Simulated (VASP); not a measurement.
# Ge in VASP: single point with revPBE+D3(BJ)

Aim: the single point of Ge with revPBE+D3(BJ).

Everything below comes from runs of VASP 6.6.1. Logs are shortened: lines on timing, memory, paths and dates and some standing lists are left out, and cuts for length are marked.

## Step 1: The cell of the first run

The cell holds a sheet with vacuum, 2 atoms: a = 4.026 Å, b = 4.026 Å, c = 25.160 Å, α = 90.00°, β = 90.00°, γ = 120.00°.

## Step 2: Single point, revPBE+D3(BJ)

The input, INCAR:

```
ALGO = Normal ; DIPOL = 0.5 0.5 0.292
EDIFF = 1E-6 ; ENCUT = 410
GGA = RE ; GGA_COMPAT = False
IDIPOL = 3 ; ISIF = 2
ISMEAR = 0 ; IVDW = 12
LASPH = True ; LCHARG = False
LDIPOL = True ; LREAL = False
LWAVE = False ; NBANDS = 21
NELM = 120 ; NELMDL = -8
PREC = Accurate ; SIGMA = 0.03
```

The input, KPOINTS:

```
k-points
0
Gamma
  12 12 1
```

The input, POSCAR:

```
Ge
1.0
    4.0255251692      0.0000000000      0.0000000000
   -2.0127625846      3.4862070601      0.0000000000
    0.0000000000      0.0000000000     25.1599999975
Ge
2
Direct
    0.3333333333      0.6666666667      0.2778106079
    0.6666666667      0.3333333333      0.3056552109
```

Potentials or basis: VASP PAW PBE potentials, release 64 (Ge_d).

Launch:

```bash
$ cat potpaw_PBE.64/Ge_d/POTCAR > POTCAR
$ mpirun -np 1 vasp_std > vasp.out
```

OUTCAR:

```text
EDIFF = 1E-6
   ENCUT = 410
   GGA = RE
   ISIF = 2
   ISMEAR = 0
   IVDW = 12
   LASPH = True
   LREAL = False
   NELM = 120
   NELMDL = -8
   PREC = Accurate
 IVDW          = 12

 ion  position               nearest neighbor table
   1  0.333  0.667  0.278-   2 2.43   2 2.43   2 2.43
   2  0.667  0.333  0.306-   1 2.43   1 2.43   1 2.43

  LATTYP: Found a hexagonal cell.
 ALAT       =     4.0255251692
 C/A-ratio  =     6.2501161811

  Lattice vectors:

 A1 = (   4.0255251692,   0.0000000000,   0.0000000000)
 A2 = (  -2.0127625846,   3.4862070601,   0.0000000000)
 A3 = (   0.0000000000,   0.0000000000,  25.1599999975)

Analysis of symmetry for initial positions (statically):
=====================================================================
 Subroutine PRICEL returns:
 Original cell was already a primitive cell.

 Routine SETGRP: Setting up the symmetry group for a
 hexagonal supercell.

 Subroutine GETGRP returns: Found 12 space group operations
 (whereof  6 operations were pure point group operations)
 out of a pool of 24 trial point group operations.

The static configuration has the point symmetry C_3v.
 The point group associated with its full space group is D_3d.

Analysis of symmetry for dynamics (positions and initial velocities):
=====================================================================
 Subroutine PRICEL returns:
 Original cell was already a primitive cell.

 Routine SETGRP: Setting up the symmetry group for a
 hexagonal supercell.

 Subroutine GETGRP returns: Found 12 space group operations
 (whereof  6 operations were pure point group operations)
 out of a pool of 24 trial point group operations.

The dynamic configuration has the point symmetry C_3v.
 The point group associated with its full space group is D_3d.

 Subroutine INISYM returns: Found 12 space group operations
 (whereof  6 operations are pure point group operations),
 and found     1 'primitive' translations

----------------------------------------------------------------------------------------

                                     Primitive cell

  volume of cell :     353.0908

  direct lattice vectors                    reciprocal lattice vectors
     4.025525169  0.000000000  0.000000000     0.248414793  0.143422347  0.000000000
    -2.012762585  3.486207060  0.000000000     0.000000000  0.286844695  0.000000000
     0.000000000  0.000000000 25.159999998     0.000000000  0.000000000  0.039745628

[... 80 lines left out ...]
   NSW    =      0    number of steps for IOM
   IBRION =     -1    ionic relax: 0-MD 1-quasi-New 2-CG
   NFREE  =      0    steps in history (QN), initial steepest desc. (CG)
   ISIF   =      2    stress and relaxation
   ISYM   =      2    0-nonsym 1-usesym 2-fastsym
   POTIM  = 0.5000    time-step for ionic-motion
   TEBEG  =    0.0;   TEEND  =   0.0 temperature during run
   PSTRESS=    0.0 pullay stress
   NELECT =      28.0000    total number of electrons
   NUPDOWN=      -1.0000    fix difference up-down
   EMIN   =  10.00;   EMAX   =-10.00  energy-range for DOS
   EFERMI =   0.00;   METHOD = LEGACY
   ISMEAR =     0;   SIGMA  =   0.03  broadening in eV -4-tet -1-fermi 0-gaus
   EFERMI_NEDOS =   21; number of points for ismear=-14 and -15
   IALGO  =     38    algorithm
   IMIX   =      4    mixing-type and parameters
     AMIX     =   0.40;   BMIX     =  1.00
     AMIX_MAG =   1.60;   BMIX_MAG =  1.00
  volume/ion in A,a.u.               =     176.55      1191.39
  Fermi-wavevector in a.u.,A,eV,Ry     =   0.703340  1.329120  6.730630  0.494687
  Thomas-Fermi vector in A             =   1.788284
   LORBIT       =      0    0 simple, 1 ext, 2 COOP (PROOUT), +10 PAW based schemes
   GGA     = RE    functional components
   LHFCALC =     F    Hartree Fock is set to
   AEXX    =    0.0000 exact exchange contribution
   IVDW    =    12    specifies the selected vdW correction
   LEPSILON=     F    determine dielectric tensor
   LRPA    =     F    only Hartree local field effects (RPA)
 non-spin polarized calculation
 Gauss-broadening in eV      SIGMA  =   0.03
  energy-cutoff  :      410.00
  volume of cell :      353.09
 maximum number of plane-waves:      6719
 NGX is ok and might be reduce to    28

 dipolmoment           0.000000      0.000000     -0.000002 electrons x Angstroem

 number of electron      27.9999990 magnetization

 dipolmoment           0.000000      0.000000      0.000000 electrons x Angstroem

 Free energy of the ion-electron system (eV)
  ---------------------------------------------------
  ext. energy  EPLUGINS =         0.00000000
  ---------------------------------------------------
  free energy    TOTEN  =        -7.61888307 eV

  energy without entropy =       -7.61841291  energy(sigma->0) =       -7.61864799

 E-fermi :  -3.2077     XC(G=0):  -1.8266

 val. band max:       -3.2077145991   @ k =   0.3333   0.3333   0.0000
 cond. band min:      -3.2077129880   @ k =   0.3333   0.3333   0.0000
 fundamental gap:      0.0000016111
 Fermi energy:        -3.2077137935

 k-point     1 :       0.0000    0.0000    0.0000
  band No.  band energies     occupation
      1     -27.7053      2.00000
      2     -27.7053      2.00000
      3     -27.6552      2.00000
      4     -27.6552      2.00000
      5     -27.6530      2.00000
      6     -27.5916      2.00000
[... 445 lines left out ...]
     20       3.6939      0.00000
     21       3.9457      0.00000

------------------------ aborting loop because EDIFF is reached ----------------------------------------

 vacuum level on the upper side and lower side of the slab       (xc-potential included)        -0.010        -0.010

 Edisp (eV)   -0.61157

 E8    (eV) :    -0.4490

  FORCE on cell =-STRESS in cart. coord.  units (eV):
  Direction    XX          YY          ZZ          XY          YZ          ZX
  --------------------------------------------------------------------------------------
  -------------------------------------------------------------------------------------
  Total      -0.13656    -0.13656    -0.11982    -0.00000     0.00000    -0.00000
  in kB      -0.61965    -0.61965    -0.54369    -0.00000     0.00000    -0.00000
  external pressure =       -0.59 kB  Pullay stress =        0.00 kB

 VOLUME and BASIS-vectors are now :
 -----------------------------------------------------------------------------
  energy-cutoff  :      410.00
  volume of cell :      353.09
      direct lattice vectors                 reciprocal lattice vectors
     4.025525169  0.000000000  0.000000000     0.248414793  0.143422347  0.000000000
    -2.012762585  3.486207060  0.000000000     0.000000000  0.286844695  0.000000000
     0.000000000  0.000000000 25.159999998     0.000000000  0.000000000  0.039745628

 POSITION                                       TOTAL-FORCE (eV/Angst)
 -----------------------------------------------------------------------------------
     -0.00000      2.32414      6.98971         0.000000      0.000000      0.002349
      2.01276      1.16207      7.69029        -0.000000     -0.000000     -0.002349
 -----------------------------------------------------------------------------------
    total drift:                               -0.000000      0.000000     -0.000011

  FREE ENERGIE OF THE ION-ELECTRON SYSTEM (eV)
  ---------------------------------------------------
  free  energy   TOTEN  =        -8.2304485202 eV

  energy  without entropy=       -8.2299783622  energy(sigma->0) =       -8.23021344

 vacuum level on the upper side and lower side of the slab         1.159         1.159
```

OSZICAR:

```text
N       E                     dE             d eps       ncg     rms          rms(c)
DAV:   1     0.147680923821E+03    0.14768E+03   -0.12994E+04   950   0.120E+03
DAV:   2     0.862298111683E+01   -0.13906E+03   -0.13598E+03  1077   0.249E+02
DAV:   3    -0.707563856857E+01   -0.15699E+02   -0.15626E+02  1037   0.105E+02
DAV:   4    -0.773858052782E+01   -0.66294E+00   -0.66254E+00  1019   0.252E+01
[... 15 lines left out ...]
DAV:  20    -0.761886004889E+01   -0.97192E-05   -0.40616E-07   884   0.105E-02    0.484E-04
DAV:  21    -0.761887861385E+01   -0.18565E-04   -0.10439E-06   719   0.368E-03    0.293E-04
DAV:  22    -0.761888118040E+01   -0.25666E-05   -0.50244E-08   780   0.220E-03    0.157E-04
DAV:  23    -0.761888289597E+01   -0.17156E-05   -0.48894E-08   709   0.106E-03    0.640E-05
DAV:  24    -0.761888306892E+01   -0.17294E-06   -0.39514E-09   693   0.599E-04
   1 F= -.82304485E+01 E0= -.82302134E+01  d E =-.470158E-03
```

It took 2.7 min on 1 thread of Intel Xeon 8481C, shared host; peak memory 0.38 GiB.

What came out:

```yaml
Free_energy: -8.2304 eV
Band_gap_on_the_k_mesh: zero (filled and empty bands touch)
Dispersion_energy_per_atom: -0.306 eV
```

Forces on the atoms (eV/Å):
```
Ge   0.000  0.000  0.002
Ge   0.000  0.000 -0.002
```

Caveat: the PAW data sets were made with another functional, which shifts forces and pressure a little.
